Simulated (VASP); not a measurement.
# NaCl (C2) in VASP: single point with PBEsol

Aim: the single point of NaCl with PBEsol.

All numbers are computed with VASP 6.6.1; they aren't measurements. Logs are shortened: lines on timing, memory, paths and dates and some standing lists are left out, and cuts for length are marked.

**1. The cell of the first run**

Symmetry: C2, No. 5, monoclinic system. Conventional cell: a = 5.624 Å, b = 5.563 Å, c = 3.873 Å, α = 90.00°, β = 131.81°, γ = 90.00°. Na (site symmetry 2) has 6 Cl at 2.66 to 2.90 Å within 3.5 Å. Cl (site symmetry 2) has 6 Na at 2.66 to 2.90 Å within 3.5 Å.

**2. Single point, PBEsol (strained and its atoms moved)**

The input, INCAR:

```
PREC = Accurate ; ENCUT = 500
EDIFF = 1E-6 ; ISMEAR = 0
SIGMA = 0.02 ; LREAL = F
LASPH = T ; NELM = 120
ALGO = Normal ; ISIF = 2
LWAVE = F ; LCHARG = T
GGA = PS ; LELF = T
LVHAR = T ; NBANDS = 14
GGA_COMPAT = F
```

The input, KPOINTS:

```
regular mesh
0
Gamma
  8 8 8
```

The input, POSCAR:

```
NaCl
1.0
    0.1132700000      2.8096057150      2.7812598975
    2.8941900875      0.1132700000      2.7812598975
    3.0074600875      2.9228757150      0.0000000000
Na Cl
1 1
Direct
   -0.0105941556     -0.0105941556      0.0105941556
    0.5105941556      0.5105941556      0.4894058444
```

Potentials or basis: VASP PAW PBE potentials, release 64 (Na_pv, Cl).

Started as:

```bash
> cat potpaw_PBE.64/Na_pv/POTCAR potpaw_PBE.64/Cl/POTCAR > POTCAR
> mpirun -np 1 vasp_std > vasp.out
```

OUTCAR:

```text
PREC = Accurate
   ENCUT = 500
   EDIFF = 1E-6
   ISMEAR = 0
   LREAL = F
   LASPH = T
   NELM = 120
   ISIF = 2
   GGA = PS

 ion  position               nearest neighbor table
   1  0.989  0.989  0.011-   2 2.66
   2  0.511  0.511  0.489-   1 2.66

  LATTYP: Found a base centered monoclinic cell.
 ALAT       =     5.6237760861
 B/A-ratio  =     0.9891076227
 C/A-ratio  =     0.6887661338
 COS(beta)  =    -0.6666185540

  Lattice vectors:

 A1 = (  -0.1132700000,  -2.8096057150,  -2.7812598975)
 A2 = (  -0.1132700000,  -2.8096057150,   2.7812598975)
 A3 = (  -2.7809200875,   2.6963357150,   0.0000000000)

Analysis of symmetry for initial positions (statically):
=====================================================================
 Subroutine PRICEL returns:
 Original cell was already a primitive cell.

 Routine SETGRP: Setting up the symmetry group for a
 base centered monoclinic supercell.

 Subroutine GETGRP returns: Found  2 space group operations
 (whereof  2 operations were pure point group operations)
 out of a pool of  4 trial point group operations.

The static configuration has the point symmetry C_2 .

Analysis of symmetry for dynamics (positions and initial velocities):
=====================================================================
 Subroutine PRICEL returns:
 Original cell was already a primitive cell.

 Routine SETGRP: Setting up the symmetry group for a
 base centered monoclinic supercell.

 Subroutine GETGRP returns: Found  2 space group operations
 (whereof  2 operations were pure point group operations)
 out of a pool of  4 trial point group operations.

The dynamic configuration has the point symmetry C_2 .

 Subroutine INISYM returns: Found  2 space group operations
 (whereof  2 operations are pure point group operations),
 and found     1 'primitive' translations

----------------------------------------------------------------------------------------

                                     Primitive cell

  volume of cell :      45.1604

  direct lattice vectors                    reciprocal lattice vectors
     0.113270000  2.809605715  2.781259898    -0.180008786  0.185218016  0.179774641
     2.894190088  0.113270000  2.781259898     0.180008786 -0.185218016  0.179774641
     3.007460088  2.922875715  0.000000000     0.166057050  0.171266280 -0.179774641

  length of vectors
     3.955012135  4.015541430  4.193807175     0.314686825  0.314686825  0.298707221

  position of ions in fractional coordinates (direct lattice)
     0.989405844  0.989405844  0.010594156
     0.510594156  0.510594156  0.489405844

  ion indices of the primitive-cell ions
   primitive index   ion index
                 1           1
                 2           2

----------------------------------------------------------------------------------------

 KPOINTS: regular mesh

Automatic generation of k-mesh.
 Grid dimensions read from file:
 generate k-points for:    8    8    8

 Generating k-lattice:

  Cartesian coordinates                     Fractional coordinates (reciprocal lattice)
    -0.022501098  0.023152252  0.022471830     0.125000000  0.000000000  0.000000000
     0.022501098 -0.023152252  0.022471830    -0.000000000  0.125000000  0.000000000
     0.020757131  0.021408285 -0.022471830    -0.000000000 -0.000000000  0.125000000

  Length of vectors
     0.039335853  0.039335853  0.037338403

  Shift w.r.t. Gamma in fractional coordinates (k-lattice)
     0.000000000  0.000000000  0.000000000

 Subroutine IBZKPT returns following result:
 ===========================================

 Found    150 irreducible k-points:

 Following reciprocal coordinates:
            Coordinates               Weight
  0.000000  0.000000  0.000000      1.000000
  0.125000  0.000000  0.000000      4.000000
  0.250000  0.000000  0.000000      4.000000
  0.375000  0.000000  0.000000      4.000000
  0.500000  0.000000  0.000000      2.000000
  0.125000  0.125000  0.000000      2.000000
[... 16 lines left out ...]
  0.125000  0.000000  0.125000      2.000000
  0.250000  0.000000  0.125000      4.000000
 [... further k-points ...]
   k-points           NKPTS =    150   k-points in BZ     NKDIM =    150   number of bands    NBANDS=     14
   number of dos      NEDOS =    301   number of ions     NIONS =      2
   total plane-waves  NPLWV =  28800
   dimension x,y,z NGX =    30 NGY =   30 NGZ =   32
   dimension x,y,z NGXF=    60 NGYF=   60 NGZF=   64
   ions per type =               1   1
   NGX,Y,Z   is equivalent  to a cutoff of  12.61, 12.42, 12.69 a.u.
   NGXF,Y,Z  is equivalent  to a cutoff of  25.22, 24.84, 25.37 a.u.
 SYSTEM =  unknown system
   PREC   = accura    normal or accurate (medium, high low for compatibility)
   ISTART =      0    job   : 0-new  1-cont  2-samecut
   ICHARG =      2    charge: 1-file 2-atom 10-const
   ISPIN  =      1    spin polarized calculation?
   LNONCOLLINEAR =      F non collinear calculations
   LSORBIT =      F    spin-orbit coupling
   LASPH  =      T    aspherical Exc in radial PAW
   ENCUT  =  500.0 eV  36.75 Ry    6.06 a.u.   7.21  7.32  7.65*2*pi/ulx,y,z
   NELM   =    120;   NELMIN=  2; NELMDL= -5     # of ELM steps
   EDIFF  = 0.1E-05   stopping-criterion for ELM
   LREAL  =      F    real-space projection
   EDIFFG = 0.1E-04   stopping-criterion for IOM
   NSW    =      0    number of steps for IOM
   IBRION =     -1    ionic relax: 0-MD 1-quasi-New 2-CG
   NFREE  =      0    steps in history (QN), initial steepest desc. (CG)
   ISIF   =      2    stress and relaxation
   ISYM   =      2    0-nonsym 1-usesym 2-fastsym
   POTIM  = 0.5000    time-step for ionic-motion
   TEBEG  =    0.0;   TEEND  =   0.0 temperature during run
   PSTRESS=    0.0 pullay stress
   NELECT =      14.0000    total number of electrons
   NUPDOWN=      -1.0000    fix difference up-down
   EMIN   =  10.00;   EMAX   =-10.00  energy-range for DOS
   EFERMI =   0.00;   METHOD = LEGACY
   ISMEAR =     0;   SIGMA  =   0.02  broadening in eV -4-tet -1-fermi 0-gaus
   EFERMI_NEDOS =   21; number of points for ismear=-14 and -15
   IALGO  =     38    algorithm
   IMIX   =      4    mixing-type and parameters
     AMIX     =   0.40;   BMIX     =  1.00
     AMIX_MAG =   1.60;   BMIX_MAG =  1.00
  volume/ion in A,a.u.               =      22.58       152.38
  Fermi-wavevector in a.u.,A,eV,Ry     =   1.107979  2.093776 16.702742  1.227617
  Thomas-Fermi vector in A             =   2.244500
   LORBIT       =      0    0 simple, 1 ext, 2 COOP (PROOUT), +10 PAW based schemes
   GGA     = PS    functional components
   LHFCALC =     F    Hartree Fock is set to
   AEXX    =    0.0000 exact exchange contribution
   IVDW    =     0    specifies the selected vdW correction
   LEPSILON=     F    determine dielectric tensor
   LRPA    =     F    only Hartree local field effects (RPA)
 non-spin polarized calculation
 Gauss-broadening in eV      SIGMA  =   0.02
  energy-cutoff  :      500.00
  volume of cell :       45.16
 maximum number of plane-waves:      1159
 NGX is ok and might be reduce to    30

 number of electron      14.0000001 magnetization

 Free energy of the ion-electron system (eV)
  ---------------------------------------------------
  ext. energy  EPLUGINS =         0.00000000
  ---------------------------------------------------
  free energy    TOTEN  =        -6.96980803 eV

  energy without entropy =       -6.96980803  energy(sigma->0) =       -6.96980803

 E-fermi :  -0.5042     XC(G=0):  -8.2993

 val. band max:       -0.6628479291   @ k =   0.0000   0.0000   0.0000
 cond. band min:       4.0661113119   @ k =   0.0000   0.0000   0.0000
 fundamental gap:      4.7289592410
 Fermi energy:        -0.5042360106

 k-point     1 :       0.0000    0.0000    0.0000
  band No.  band energies     occupation
      1     -21.5001      2.00000
      2     -21.4920      2.00000
      3     -21.4880      2.00000
      4     -13.4476      2.00000
      5      -0.9377      2.00000
      6      -0.8465      2.00000
      7      -0.6628      2.00000
      8       4.0661      0.00000
      9       9.5906      0.00000
     10      10.3409      0.00000
     11      10.7011      0.00000
     12      12.2237      0.00000
     13      12.6433      0.00000
     14      13.7194      0.00000

 k-point     2 :       0.1250    0.0000    0.0000
  band No.  band energies     occupation
      1     -21.5037      2.00000
      2     -21.4934      2.00000
      3     -21.4884      2.00000
      4     -13.3959      2.00000
      5      -1.1327      2.00000
      6      -0.9813      2.00000
      7      -0.8180      2.00000
      8       4.5782      0.00000
      9       9.7838      0.00000
     10       9.8664      0.00000
     11      10.6941      0.00000
     12      11.8431      0.00000
     13      12.3053      0.00000
     14      14.6944      0.00000

 k-point     3 :       0.2500    0.0000    0.0000
  band No.  band energies     occupation
      1     -21.5140      2.00000
      2     -21.4955      2.00000
      3     -21.4893      2.00000
      4     -13.2673      2.00000
      5      -1.8781      2.00000
      6      -1.0866      2.00000
      7      -0.9450      2.00000
      8       5.5480      0.00000
      9       9.1799      0.00000
     10       9.9260      0.00000
     11      10.7461      0.00000
     12      11.9392      0.00000
     13      12.5473      0.00000
     14      14.5010      0.00000
[... 324 lines left out ...]
 k-point    23 :       0.1250    0.0000    0.1250
  band No.  band energies     occupation
      1     -21.5030      2.00000
      2     -21.4935      2.00000
      3     -21.4904      2.00000
      4     -13.3834      2.00000
      5      -1.2441      2.00000
      6      -0.9526      2.00000
      7      -0.8575      2.00000
      8       4.7355      0.00000
      9       9.2433      0.00000
     10      10.5181      0.00000
     11      10.6566      0.00000
     12      11.4669      0.00000
     13      12.5838      0.00000
     14      15.1285      0.00000

 k-point    24 :       0.2500    0.0000    0.1250
  band No.  band energies     occupation
      1     -21.5115      2.00000
      2     -21.4959      2.00000
      3     -21.4902      2.00000
      4     -13.2802      2.00000
      5      -1.7404      2.00000
      6      -1.0702      2.00000
      7      -1.0295      2.00000
      8       5.5812      0.00000
      9       8.7746      0.00000
     10      10.1639      0.00000
     11      10.8589      0.00000
     12      11.3062      0.00000
     13      12.8683      0.00000
     14      15.5230      0.00000

 [... further k-points ...]
[... 5 lines left out ...]
  --------------------------------------------------------------------------------------
  -------------------------------------------------------------------------------------
  Total       -0.3931646     -0.1201131      0.1456075     -0.2567456      0.0000000      0.0000000
  in kB      -13.9484770     -4.2613078      5.1657818     -9.1086787      0.0000000      0.0000000
  external PRESSURE =      -4.3480010 kB  Pullay stress =       0.0000000 kB

 VOLUME and BASIS-vectors are now :
 -----------------------------------------------------------------------------
  energy-cutoff  :      500.00
  volume of cell :       45.16
      direct lattice vectors                 reciprocal lattice vectors
     0.113270000  2.809605715  2.781259898    -0.180008786  0.185218016  0.179774641
     2.894190088  0.113270000  2.781259898     0.180008786 -0.185218016  0.179774641
     3.007460088  2.922875715  0.000000000     0.166057050  0.171266280 -0.179774641

 POSITION                                       TOTAL-FORCE (eV/Angst)
 -----------------------------------------------------------------------------------
      3.00746      2.92288      5.50359        -0.000000      0.000000      0.207897
      3.00746      2.92288      2.84019         0.000000      0.000000     -0.207897
 -----------------------------------------------------------------------------------
    total drift:                                0.000011      0.000005      0.000530

  FREE ENERGIE OF THE ION-ELECTRON SYSTEM (eV)
  ---------------------------------------------------
  free  energy   TOTEN  =        -6.9698080260 eV

  energy  without entropy=       -6.9698080260  energy(sigma->0) =       -6.96980803
```

Run time: 70 s. Hardware: 1 thread of Intel Xeon Platinum 8375C at 2.90GHz (Ice Lake), shared host; peak memory 0.22 GiB.

Results:

| Item | Value |
| --- | --- |
| Free energy | -6.9698 eV |
| Pressure | -0.4 GPa |
| Largest force | 0.208 eV/Å |
| Band gap on the k mesh | 4.73 eV |

Forces in eV/Å, atoms in the order of the input:
```
Na   0.000  0.000  0.208
Cl   0.000  0.000 -0.208
```

Stress tensor (GPa, compression positive):
```
-1.39 -0.91  0.00
-0.91 -0.43  0.00
 0.00  0.00  0.52
```

Levels at points of the mesh, in eV from the valence-band top:
| k point | band 5 | band 6 | band 7 | band 8 | band 9 | band 10 |
| --- | --- | --- | --- | --- | --- | --- |
| (0.00, 0.00, 0.00) | -0.27 | -0.18 | 0.00 | 4.73 | 10.25 | 11.00 |
| (0.50, 0.00, 0.00) | -2.07 | -0.57 | -0.43 | 6.81 | 10.12 | 10.48 |
| (0.50, 0.50, 0.00) | -1.83 | -1.00 | -0.56 | 7.06 | 7.91 | 11.07 |
| (0.00, 0.00, 0.50) | -2.14 | -0.39 | -0.27 | 7.00 | 9.95 | 10.78 |
| (0.50, 0.00, 0.50) | -1.84 | -0.83 | -0.71 | 7.26 | 7.73 | 10.91 |
| (0.00, 0.50, 0.50) | -1.85 | -0.72 | -0.70 | 7.27 | 7.84 | 10.65 |

Caveat: the cell differs from its parent crystal (strained and its atoms moved); the PAW data sets were made with another functional, which shifts forces and pressure a little. A k mesh can miss the band edges.
